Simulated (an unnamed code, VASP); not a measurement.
## Two plane-wave programs on CuO

```
Cu O
1.0
     3.17953    0.00000    0.00000
    -1.58977    2.75356    0.00000
     0.00000    0.00000    8.86298
Cu O
4 4
Direct
  0.00000 0.00000 0.00000
  0.00000 0.00000 0.25000
  0.00000 0.00000 0.50000
  0.00000 0.00000 0.75000
  0.33333 0.66667 0.12500
  0.66667 0.33333 0.37500
  0.33333 0.66667 0.62500
  0.66667 0.33333 0.87500
```

Alike in both runs: task single point; functional LDA; k mesh 7 × 7 × 2; occupations gaussian, width 0.05 eV; collinear spin; Hubbard terms Cu d U = 8.0 eV.

|  | VASP | unnamed code |
| --- | --- | --- |
| version | VASP 6.6.1 | unnamed code |
| potentials or method | VASP PAW LDA potentials, release 64 (Cu, O) | scalar-relativistic, plane waves, PAW |
| plane-wave cutoff (eV) | 600 | 420 |
| valence electrons in the cell | 68 | 100 |

The unnamed code gave:

```
gap on the k mesh at the Fermi level (eV)                     : none
pressure (GPa)                                                : -3.7
net moment per atom (μB)                                      : 0.36
size of the moment on the site where the two differ most (μB) : 0.27
```

Problem. What did VASP give for the same quantities?

Solution. gap on the k mesh at the Fermi level (eV): none; pressure (GPa): -16.5; net moment per atom (μB): 0.50; size of the moment on the site where the two differ most (μB): 0.43.

The net moments are unlike, so the other rows may belong to different states. LDA's correlation is that of Perdew and Zunger in VASP and of Perdew and Wang (1992) in the unnamed code. Site moments also hang on the region over which each program counts them. The programs project onto different local orbitals, so the same U acts differently, and such runs can settle in different states. A gap of «none» marks a metal or a gap that the smearing closes. VASP's potentials hold 68 valence electrons a cell and the unnamed code's 100, so a difference there can come from the potentials and not from the codes. The unnamed code's warnings: filled band counts differ across k points.

Run times:

- unnamed code: 8.8 s of wall time on 4 threads of an Arm Neoverse V1, started by `dft run input.yaml --threads 4 --pin off --max-ram 6144MiB --backend cpu --events-out ev --progress --plain --runs-dir out`.

Each time is that of a single run on a shared host, so it is rough. A time includes anything else that the run computed. The unnamed code was a development build. These times show the scale of the cost.
